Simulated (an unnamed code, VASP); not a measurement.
One calculation of SrO, two programs

File INCAR:

```
PREC = Accurate ; ENCUT = 520
EDIFF = 1E-7 ; ISMEAR = 0
SIGMA = 0.05 ; LREAL = False
LASPH = True ; NELM = 100
ALGO = Normal ; ISIF = 2
LWAVE = False ; LCHARG = False
NBANDS = 24
```

KPOINTS

```
regular mesh
0
Gamma
  9 9 8
```

Contents of POSCAR:

```
SrO
1.0
    0.0000000000     -2.4898975135     -2.4898975134
   -2.4898975135      0.0000000000     -2.4898975134
    2.4898975135      2.4898975135     -4.9797950270
Sr O
2 2
Direct
   -0.0008166432     -0.0008166432     -0.0008166432
    0.4991833568      0.4991833568      0.4991833568
    0.7544724220      0.7544724220      0.7544724220
    0.2544724220      0.2544724220      0.2544724220
```

Input for the unnamed code:

```yaml
crystal:
  lattice:
    - [0.0, -2.4898975135, -2.4898975134]
    - [-2.4898975135, 0.0, -2.4898975134]
    - [2.4898975135, 2.4898975135, -4.979795027]
  atoms:
    - { symbol: Sr, position: [-0.0008166432, -0.0008166432, -0.0008166432] }
    - { symbol: Sr, position: [0.4991833568, 0.4991833568, 0.4991833568] }
    - { symbol: O, position: [0.754472422, 0.754472422, 0.754472422] }
    - { symbol: O, position: [0.254472422, 0.254472422, 0.254472422] }
basis:
  ecutwfc: 520.0
kpoints:
  mp_grid: { grid: [9, 9, 8] }
hamiltonian:
  xc: lda
  pseudopotentials: { kind: paw }
scf:
  occupations: { method: gaussian, width: 0.05 }
output:
  forces: true
  stress: true
  eigenvalues: true
  write_density: true
  write_potential: true
  elf: true
  volumetric_format: npy
```

Change from the starting cell: mode 8 frozen in at -0.045 Å, equal normal strain along x, y and z -0.0167.

Alike in both runs: task single point; functional LDA; k mesh 9 × 9 × 8; occupations gaussian, width 0.05 eV; no spin polarisation.

|  | VASP | unnamed code |
| --- | --- | --- |
| version | VASP 6.6.1 | unnamed code |
| potentials or method | VASP PAW LDA potentials, release 64 (Sr_sv, O) | scalar-relativistic, plane waves, PAW |
| plane-wave cutoff (eV) | 520 | 520 |
| valence electrons in the cell | 32 | 32 |

The unnamed code gave:

* gap on the k mesh at the Fermi level (eV): 3.15
* least direct gap on the mesh (eV): 3.15
* pressure (GPa): 6.0
* traceless stress, the component that is largest in VASP (GPa): 0.32
* rms of the force components (eV/Å): 0.094

Task: Estimate VASP's values.

Result: gap on the k mesh at the Fermi level (eV): 3.08; least direct gap on the mesh (eV): 3.10; pressure (GPa): 7.1; traceless stress, the component that is largest in VASP (GPa): 0.33; rms of the force components (eV/Å): 0.101.

LDA's correlation is that of Perdew and Zunger in VASP and of Perdew and Wang (1992) in the unnamed code. Atom by atom the forces differ by 0.007 eV/Å (rms over components).

Run times:

- unnamed code: 69 s of wall time on 1 thread of an Arm Neoverse N1, started by `dft run input.yaml --threads 1 --pin off --max-ram 2048MiB --backend cpu --events-out ev --progress --plain --runs-dir out`.

Each time is that of a single run on a shared host, so it is rough. A time includes anything else that the run computed. The unnamed code was a development build.
